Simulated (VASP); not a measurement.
# HfO2 (Fm-3m) in VASP: single point with HSE06

Aim: the single point of HfO2 with HSE06.

Program: VASP 6.6.1. These are calculated values, not measurements. Logs are shortened: lines on timing, memory, paths and dates and some standing lists are left out, and cuts for length are marked.

## Step 1: The cell of the first run

It takes space group Fm-3m (No. 225, cubic). Conventional cell: a = 5.058 Å, b = 5.058 Å, c = 5.058 Å, α = 90.00°, β = 90.00°, γ = 90.00°. Hf (site symmetry m-3m) has 8 O at 2.19 Å within 2.9 Å. Within 2.9 Å of O (site symmetry -43m) lie 4 Hf at 2.19 Å and 6 O at 2.53 Å.

## Step 2: Single point, HSE06

The input, POSCAR:

```
HfO2
1.0
    0.0000000000      2.5291823194      2.5291823194
    2.5291823194      0.0000000000      2.5291823194
    2.5291823194      2.5291823194      0.0000000000
Hf O
1 2
Direct
    0.0000000000      0.0000000000      0.0000000000
    0.2500000000      0.2500000000      0.2500000000
    0.7500000000      0.7500000000      0.7500000000
```

The input, INCAR.step1:

```
  PREC = Accurate
  ENCUT = 520
  EDIFF = 1E-5
  ISMEAR = 0
  SIGMA = 0.01
  LREAL = F
  LASPH = T
  NELM = 120
  ALGO = Normal
  ISIF = 2
  LWAVE = T
  NBANDS = 18
  GGA = PE
  GGA_COMPAT = F
```

The input, INCAR.step2:

```
  PREC = Accurate
  ENCUT = 520
  EDIFF = 1E-6
  ISMEAR = 0
  SIGMA = 0.01
  LREAL = F
  LASPH = T
  NELM = 120
  ALGO = Normal
  ISIF = 2
  LWAVE = F
  LCHARG = T
  GGA = PE
  LHFCALC = T
  HFSCREEN = 0.2079
  PRECFOCK = Normal
  LELF = T
  LVHAR = T
  NBANDS = 18
  ISTART = 1
  GGA_COMPAT = F
```

The input, KPOINTS:

```
regular mesh
0
Gamma
  6 6 6
```

Potentials or basis: VASP PAW PBE potentials, release 64 (Hf_pv, O).

On the command line:

```console
$ cat potpaw_PBE.64/Hf_pv/POTCAR potpaw_PBE.64/O/POTCAR > POTCAR
$ cp INCAR.step1 INCAR
$ mpirun -np 1 vasp_std > vasp.out
$ cp INCAR.step2 INCAR
$ mpirun -np 1 vasp_std > vasp.out
```

OUTCAR:

```text
PREC = Accurate
   ENCUT = 520
   EDIFF = 1E-6
   ISMEAR = 0
   LREAL = F
   LASPH = T
   NELM = 120
   ISIF = 2
   GGA = PE
   LHFCALC = T
   HFSCREEN = 0.2079
   PRECFOCK = Normal
   ISTART = 1

 ion  position               nearest neighbor table
   1  0.000  0.000  0.000-   3 2.19   3 2.19   3 2.19   2 2.19   2 2.19   2 2.19   3 2.19   2 2.19

   2  0.250  0.250  0.250-   1 2.19   1 2.19   1 2.19   1 2.19
   3  0.750  0.750  0.750-   1 2.19   1 2.19   1 2.19   1 2.19

  LATTYP: Found a face centered cubic cell.
 ALAT       =     5.0583646388

  Lattice vectors:

 A1 = (   0.0000000000,   2.5291823194,   2.5291823194)
 A2 = (   2.5291823194,   0.0000000000,   2.5291823194)
 A3 = (   2.5291823194,   2.5291823194,   0.0000000000)

Analysis of symmetry for initial positions (statically):
=====================================================================
 Subroutine PRICEL returns:
 Original cell was already a primitive cell.

 Routine SETGRP: Setting up the symmetry group for a
 face centered cubic supercell.

 Subroutine GETGRP returns: Found 48 space group operations
 (whereof 48 operations were pure point group operations)
 out of a pool of 48 trial point group operations.

The static configuration has the point symmetry O_h .

Analysis of symmetry for dynamics (positions and initial velocities):
=====================================================================
 Subroutine PRICEL returns:
 Original cell was already a primitive cell.

 Routine SETGRP: Setting up the symmetry group for a
 face centered cubic supercell.

 Subroutine GETGRP returns: Found 48 space group operations
 (whereof 48 operations were pure point group operations)
 out of a pool of 48 trial point group operations.

The dynamic configuration has the point symmetry O_h .

 Subroutine INISYM returns: Found 48 space group operations
 (whereof 48 operations are pure point group operations),
 and found     1 'primitive' translations

----------------------------------------------------------------------------------------

                                     Primitive cell

  volume of cell :      32.3572

  direct lattice vectors                    reciprocal lattice vectors
     0.000000000  2.529182319  2.529182319    -0.197692351  0.197692351  0.197692351
     2.529182319  0.000000000  2.529182319     0.197692351 -0.197692351  0.197692351
     2.529182319  2.529182319  0.000000000     0.197692351  0.197692351 -0.197692351

  length of vectors
     3.576803938  3.576803938  3.576803938     0.342413197  0.342413197  0.342413197

  position of ions in fractional coordinates (direct lattice)
     0.000000000  0.000000000  0.000000000
     0.250000000  0.250000000  0.250000000
     0.750000000  0.750000000  0.750000000

  ion indices of the primitive-cell ions
   primitive index   ion index
                 1           1
                 2           2
                 3           3

----------------------------------------------------------------------------------------

 KPOINTS: regular mesh

Automatic generation of k-mesh.
 Grid dimensions read from file:
 generate k-points for:    6    6    6

 Generating k-lattice:

  Cartesian coordinates                     Fractional coordinates (reciprocal lattice)
    -0.032948725  0.032948725  0.032948725     0.166666667  0.000000000  0.000000000
     0.032948725 -0.032948725  0.032948725     0.000000000  0.166666667  0.000000000
     0.032948725  0.032948725 -0.032948725     0.000000000  0.000000000  0.166666667

  Length of vectors
     0.057068866  0.057068866  0.057068866

  Shift w.r.t. Gamma in fractional coordinates (k-lattice)
     0.000000000  0.000000000  0.000000000

 Subroutine IBZKPT returns following result:
 ===========================================

 Found     16 irreducible k-points:

 Following reciprocal coordinates:
            Coordinates               Weight
  0.000000  0.000000  0.000000      1.000000
  0.166667  0.000000  0.000000      8.000000
  0.333333  0.000000  0.000000      8.000000
  0.500000  0.000000  0.000000      4.000000
  0.166667  0.166667  0.000000      6.000000
  0.333333  0.166667  0.000000     24.000000
[... 8 lines left out ...]
 -0.333333  0.333333  0.166667     24.000000
 -0.333333  0.500000  0.166667     12.000000
   k-points           NKPTS =     16   k-points in BZ     NKDIM =    216   number of bands    NBANDS=     18
   number of dos      NEDOS =    301   number of ions     NIONS =      3
   total plane-waves  NPLWV =  21952
   dimension x,y,z NGX =    28 NGY =   28 NGZ =   28
   dimension x,y,z NGXF=    56 NGYF=   56 NGZF=   56
   ions per type =               1   2
   NGX,Y,Z   is equivalent  to a cutoff of  13.01, 13.01, 13.01 a.u.
   NGXF,Y,Z  is equivalent  to a cutoff of  26.03, 26.03, 26.03 a.u.
 SYSTEM =  unknown system
   PREC   = accura    normal or accurate (medium, high low for compatibility)
   ISTART =      1    job   : 0-new  1-cont  2-samecut
   ICHARG =      0    charge: 1-file 2-atom 10-const
   ISPIN  =      1    spin polarized calculation?
   LNONCOLLINEAR =      F non collinear calculations
   LSORBIT =      F    spin-orbit coupling
   LASPH  =      T    aspherical Exc in radial PAW
   ENCUT  =  520.0 eV  38.22 Ry    6.18 a.u.   6.65  6.65  6.65*2*pi/ulx,y,z
   NELM   =    120;   NELMIN=  2; NELMDL=  0     # of ELM steps
   EDIFF  = 0.1E-05   stopping-criterion for ELM
   LREAL  =      F    real-space projection
   EDIFFG = 0.1E-04   stopping-criterion for IOM
   NSW    =      0    number of steps for IOM
   IBRION =     -1    ionic relax: 0-MD 1-quasi-New 2-CG
   NFREE  =      0    steps in history (QN), initial steepest desc. (CG)
   ISIF   =      2    stress and relaxation
   ISYM   =      3    0-nonsym 1-usesym 2-fastsym
   POTIM  = 0.5000    time-step for ionic-motion
   TEBEG  =    0.0;   TEEND  =   0.0 temperature during run
   PSTRESS=    0.0 pullay stress
   NELECT =      22.0000    total number of electrons
   NUPDOWN=      -1.0000    fix difference up-down
   EMIN   =  10.00;   EMAX   =-10.00  energy-range for DOS
   EFERMI =   0.00;   METHOD = LEGACY
   ISMEAR =     0;   SIGMA  =   0.01  broadening in eV -4-tet -1-fermi 0-gaus
   EFERMI_NEDOS =   21; number of points for ismear=-14 and -15
   IALGO  =     38    algorithm
   IMIX   =      1    mixing-type and parameters
     AMIX     =   0.40;   BMIX     =  1.00
     AMIX_MAG =   1.60;   BMIX_MAG =  1.00
  volume/ion in A,a.u.               =      10.79        72.79
  Fermi-wavevector in a.u.,A,eV,Ry     =   1.439546  2.720348 28.195259  2.072293
  Thomas-Fermi vector in A             =   2.558390
   LORBIT       =      0    0 simple, 1 ext, 2 COOP (PROOUT), +10 PAW based schemes
   GGA     = PE    functional components
   LHFCALC =     T    Hartree Fock is set to
   PRECFOCK=normal    Normal, Fast or Accurate (Low or Medium for compatibility)
   ENCUT4O =  -1.0   cutoff for four orbital integrals eV
   NKREDX  =     1    reduce k-point grid by
   NKREDY  =     1    reduce k-point grid by
   NKREDZ  =     1    reduce k-point grid by
   AEXX    =    0.2500 exact exchange contribution
   HFSCREEN=    0.2079 screening length (either q_TF or 0.3 A-1)
   HFSCREENC=   0.2079 screening length for correlation (either q_TF or 0.3 A-1)
   ENCUTFOCK=  -1.0 apply spherical cutoff to Coloumb kernel
   IVDW    =     0    specifies the selected vdW correction
   LEPSILON=     F    determine dielectric tensor
   LRPA    =     F    only Hartree local field effects (RPA)
 non-spin polarized calculation
 Gauss-broadening in eV      SIGMA  =   0.01
  energy-cutoff  :      520.00
  volume of cell :       32.36
 maximum number of plane-waves:       893
 NGX is ok and might be reduce to    28
  NGX = 20; NGY = 20; NGZ = 20

 number of electron      21.9999992 magnetization

 Free energy of the ion-electron system (eV)
  ---------------------------------------------------
  ext. energy  EPLUGINS =         0.00000000
  ---------------------------------------------------
  free energy    TOTEN  =       -36.26097150 eV

  energy without entropy =      -36.26097150  energy(sigma->0) =      -36.26097150

 E-fermi :   3.3645     XC(G=0):  -9.7260

 val. band max:        3.2929593466   @ k =   0.5000   0.5000   0.0000
 cond. band min:       8.6571192892   @ k =   0.5000   0.5000   0.0000
 fundamental gap:      5.3641599426
 Fermi energy:         3.3644553663

 k-point     1 :       0.0000    0.0000    0.0000
  band No.  band energies     occupation
      1     -27.8776      2.00000
      2     -27.8776      2.00000
      3     -27.8776      2.00000
      4     -17.2034      2.00000
      5     -13.9661      2.00000
      6      -2.5350      2.00000
[... 10 lines left out ...]
     17      15.7560      0.00000
     18      18.9271      0.00000

 k-point     2 :       0.1667    0.0000    0.0000
  band No.  band energies     occupation
      1     -28.0205      2.00000
      2     -27.8934      2.00000
      3     -27.8934      2.00000
      4     -16.8093      2.00000
      5     -14.2663      2.00000
      6      -2.2516      2.00000
[... 10 lines left out ...]
     17      15.2593      0.00000
     18      18.5954      0.00000

 k-point     3 :       0.3333    0.0000    0.0000
  band No.  band energies     occupation
      1     -28.2870      2.00000
      2     -27.9249      2.00000
      3     -27.9249      2.00000
      4     -16.1021      2.00000
      5     -14.6633      2.00000
      6      -1.6641      2.00000
[... 10 lines left out ...]
     17      14.7525      0.00000
     18      17.4801      0.00000

 k-point     4 :       0.5000    0.0000    0.0000
  band No.  band energies     occupation
      1     -28.4119      2.00000
      2     -27.9406      2.00000
      3     -27.9406      2.00000
      4     -15.8965      2.00000
      5     -14.6545      2.00000
      6      -1.3747      2.00000
[... 207 lines left out ...]
      4     -15.4269      2.00000
      5     -15.0259      2.00000
      6      -2.0715      2.00000
[... 10 lines left out ...]
     17      16.1413      0.00000
     18      18.9655      0.00000

 k-point    15 :      -0.3333    0.3333    0.1667
  band No.  band energies     occupation
      1     -28.2962      2.00000
      2     -28.1692      2.00000
      3     -27.9991      2.00000
      4     -15.2877      2.00000
      5     -14.9757      2.00000
      6      -2.0574      2.00000
[... 10 lines left out ...]
     17      16.9509      0.00000
     18      18.9949      0.00000

 k-point    16 :      -0.3333    0.5000    0.1667
  band No.  band energies     occupation
      1     -28.3433      2.00000
      2     -28.1384      2.00000
      3     -28.0333      2.00000
      4     -15.2146      2.00000
      5     -14.9478      2.00000
      6      -3.0504      2.00000
[... 10 lines left out ...]
     17      18.2363      0.00000
     18      18.9252      0.00000

------------------------ aborting loop because EDIFF is reached ----------------------------------------

  FORCE on cell =-STRESS in cart. coord.  units (eV):
  Direction    XX          YY          ZZ          XY          YZ          ZX
  --------------------------------------------------------------------------------------
  -------------------------------------------------------------------------------------
  Total       -1.0661635     -1.0661635     -1.0661635      0.0000000      0.0000000     -0.0000000
  in kB      -52.7914978    -52.7914978    -52.7914978      0.0000000      0.0000000     -0.0000000
  external PRESSURE =     -52.7914978 kB  Pullay stress =       0.0000000 kB

 VOLUME and BASIS-vectors are now :
 -----------------------------------------------------------------------------
  energy-cutoff  :      520.00
  volume of cell :       32.36
      direct lattice vectors                 reciprocal lattice vectors
     0.000000000  2.529182319  2.529182319    -0.197692351  0.197692351  0.197692351
     2.529182319  0.000000000  2.529182319     0.197692351 -0.197692351  0.197692351
     2.529182319  2.529182319  0.000000000     0.197692351  0.197692351 -0.197692351

 POSITION                                       TOTAL-FORCE (eV/Angst)
 -----------------------------------------------------------------------------------
      0.00000      0.00000      0.00000        -0.000000      0.000000      0.000000
      1.26459      1.26459      1.26459        -0.000000     -0.000000     -0.000000
      3.79377      3.79377      3.79377         0.000000      0.000000      0.000000
 -----------------------------------------------------------------------------------
    total drift:                                0.000007     -0.000006     -0.000006

  FREE ENERGIE OF THE ION-ELECTRON SYSTEM (eV)
  ---------------------------------------------------
  free  energy   TOTEN  =       -36.2609715005 eV

  energy  without entropy=      -36.2609715005  energy(sigma->0) =      -36.26097150
```

It took 49 min on 1 thread of AMD EPYC 7R43 (Zen 3), shared host; peak memory 0.24 GiB.

What came out:

* Free energy: -36.2610 eV
* Pressure: -5.3 GPa
* Band gap on the k mesh: 5.36 eV

Levels at points of the mesh, in eV from the valence-band top:
```
           k point  band 8  band 9  band 10  band 11  band 12  band 13  band 14  band 15
(0.00, 0.00, 0.00)   -5.83   -0.67    -0.67    -0.67     5.49     5.49     7.47    12.46
(0.50, 0.00, 0.00)   -3.31   -2.97    -2.03    -2.03     6.27     6.27     8.73    10.72
(0.50, 0.50, 0.00)   -3.81   -1.66    -1.66     0.00     5.36     7.30     8.36     9.95
```

Caveat: the cell stands under tension; the PAW data sets were made with another functional, which shifts forces and pressure a little; spin-orbit coupling is left out, which moves the levels of the heavy elements. A k mesh can miss the band edges.
